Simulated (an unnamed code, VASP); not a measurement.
BAs in VASP and in the unnamed code

```
B As
1.0
     3.36582    0.00000    0.00000
    -1.68291    2.91488    0.00000
     0.00000    0.00000    8.68908
B As
2 2
Direct
  0.33333 0.66667 0.25000
  0.66667 0.33333 0.75000
  0.33333 0.66667 0.75000
  0.66667 0.33333 0.25000
```

Alike in both runs: functional r2SCAN; k mesh 12 × 12 × 4; occupations gaussian, width 0.02 eV; no spin polarisation.

The unnamed code relaxed the structure, and its values are those at the end. VASP's run is a single point on that final structure, the one shown.

|  | VASP | unnamed code |
| --- | --- | --- |
| version | VASP 6.6.1 | unnamed code |
| potentials or method | VASP PAW PBE potentials, release 64 (B, As) | scalar-relativistic, plane waves, PAW |
| plane-wave cutoff (eV) | 520 | 500 |
| valence electrons in the cell | 16 | 36 |

|  | VASP | unnamed code | unnamed code less VASP |
| --- | --- | --- | --- |
| gap on the k mesh at the Fermi level (eV) | 0.95 | 0.95 | -0.002 |
| least direct gap on the mesh (eV) | 0.95 | 0.95 | -0.002 |
| pressure (GPa) | 0.2 | 0.0 | -0.23 |

VASP's potentials were made for PBE, not for r2SCAN. The functional is the same, so the differences come from potentials, cutoffs and numerics. VASP's potentials hold 16 valence electrons a cell and the unnamed code's 36, so a difference there can come from the potentials and not from the codes.

Time and hardware:

|  | VASP | unnamed code |
| --- | --- | --- |
| wall time | not given | 110 s |
| run on | 1 core | 1 thread |
| processor | Intel Xeon Platinum 8175M (Skylake/Cascade Lake) | Intel Xeon at 2.5 GHz (Skylake/Cascade Lake) |
| launch command | `mpirun -np 1 vasp_std > vasp.out` | `dft run input.yaml --threads 1 --pin off --max-ram 2560MiB --backend cpu --events-out ev --progress --plain --runs-dir out` |

Each time is that of a single run on a host shared with other jobs, which can slow it. The unnamed code's time covers its whole relaxation, of 4 steps. The unnamed code was a development build. These times show the scale of the cost.
